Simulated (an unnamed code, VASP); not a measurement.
CoPdO2: VASP beside the unnamed code

File INCAR:

```
SYSTEM = CoPdO2
PREC = Accurate
ENCUT = 520
EDIFF = 1E-6
ISMEAR = -1
SIGMA = 0.05
LREAL = .False.
LASPH = .True.
NELM = 150
ALGO = Fast
ISIF = 2
LWAVE = .False.
LCHARG = .False.
LNONCOLLINEAR = .True.
MAGMOM = 0 0 0 1.414 1.414 0 0 0 0 0 0 0
LORBIT = 11
LSORBIT = .True.
GGA_COMPAT = .False.
LORBMOM = .True.
LMAXMIX = 4
GGA = CA
NBANDS = 45
```

The input KPOINTS:

```
regular mesh
0
Gamma
  8 8 8
  0 0 0
```

Contents of POSCAR:

```
CoPdO2
1.0
    1.4316899074      0.8265865534      5.9577715763
   -1.4316899074      0.8265865534      5.9577715763
    0.0000000000     -1.6531731068      5.9577715763
Pd Co O
1 1 2
Direct
    0.0000000000      0.0000000000      0.0000000000
    0.5000000000      0.5000000000      0.5000000000
    0.1124760000      0.1124760000      0.1124760000
    0.8875240000      0.8875240000      0.8875240000
```

File input.yaml:

```yaml
crystal:
  lattice:
    - [1.4316899074, 0.8265865534, 5.9577715763]
    - [-1.4316899074, 0.8265865534, 5.9577715763]
    - [0.0, -1.6531731068, 5.9577715763]
  atoms:
    - { symbol: Pd, position: [0.0, 0.0, 0.0] }
    - { symbol: Co, position: [0.5, 0.5, 0.5], spin: 2.0, spin_axis: [1.414, 1.414, 0.0] }
    - { symbol: O, position: [0.112476, 0.112476, 0.112476] }
    - { symbol: O, position: [0.887524, 0.887524, 0.887524] }
hamiltonian:
  xc: lda
  pseudopotentials: { kind: paw_fr }
magnetization:
  noncollinear: true
  spin_orbit: true
kpoints:
  mp_grid: { grid: [8, 8, 8] }
  band_path:
    path:
      - [[0.0, 0.0, 0.0], [0.5, 0.0, 0.0], [0.5, 0.1794993571, -0.1794993571]]
      - [[0.8205006429, 0.5, 0.1794993571], [0.5, 0.5, 0.5], [0.0, 0.0, 0.0], [0.3397496785, 0.0, -0.3397496785]]
      - [[0.6602503215, 0.3397496785, 0.0], [0.5, 0.5, 0.0], [0.6602503215, 0.6602503215, 0.1794993571], [0.5, 0.5, 0.5]]
      - [[0.5, 0.0, 0.0], [0.8205006429, 0.3397496785, 0.3397496785]]
    npoints: 14
scf:
  occupations: { method: fermi_dirac, width: 0.05 }
  n_extra_bands: 10
output:
  forces: true
  stress: true
  eigenvalues: true
  fatbands: true
```

Alike in both runs: functional LDA; k mesh 8 × 8 × 8; occupations fermi-dirac, width 0.05 eV; non-collinear spin, spin-orbit coupling.

|  | VASP | unnamed code |
| --- | --- | --- |
| version | VASP 6.6.1 | unnamed code |
| potentials or method | VASP PAW LDA potentials, release 64 (Pd, Co, O) | unnamed-code PAW |
| plane-wave cutoff (eV) | 520 | 420 |
| valence electrons in the cell | 31 | 47 |
| task | single point | band structure |

```tsv
	VASP	unnamed code	unnamed code less VASP
pressure (GPa)	-17.2	-17.1	+0.06
traceless stress, the component that is largest in VASP (GPa)	-2.18	-2.15	+0.023
rms of the force components (eV/Å)	0.130	0.148	+0.0182
net moment per atom (μB)	0.00	0.00	0.000
```

LDA's correlation is that of Perdew and Zunger in VASP and of Perdew and Wang (1992) in the unnamed code. Atom by atom the forces differ by 0.018 eV/Å (rms over components). VASP's potentials hold 31 valence electrons a cell and the unnamed code's 47, so a difference there can come from the potentials and not from the codes.

Run times:

|  | VASP | unnamed code |
| --- | --- | --- |
| wall time | not given | 287 s |
| run on | 1 core | 1 thread |
| processor | virtual AMD Turin | Intel Xeon at 2.3 GHz |
| launch command | `mpirun -np 1 vasp_ncl > vasp.out` | `dft run input.yaml --threads 1 --pin off --max-ram 3584MiB --backend cpu --events-out ev --progress --plain --runs-dir out` |

Each time is that of a single run on a host shared with other jobs, which can slow it. A run may also have computed things that aren't shown. The unnamed code was a development build.
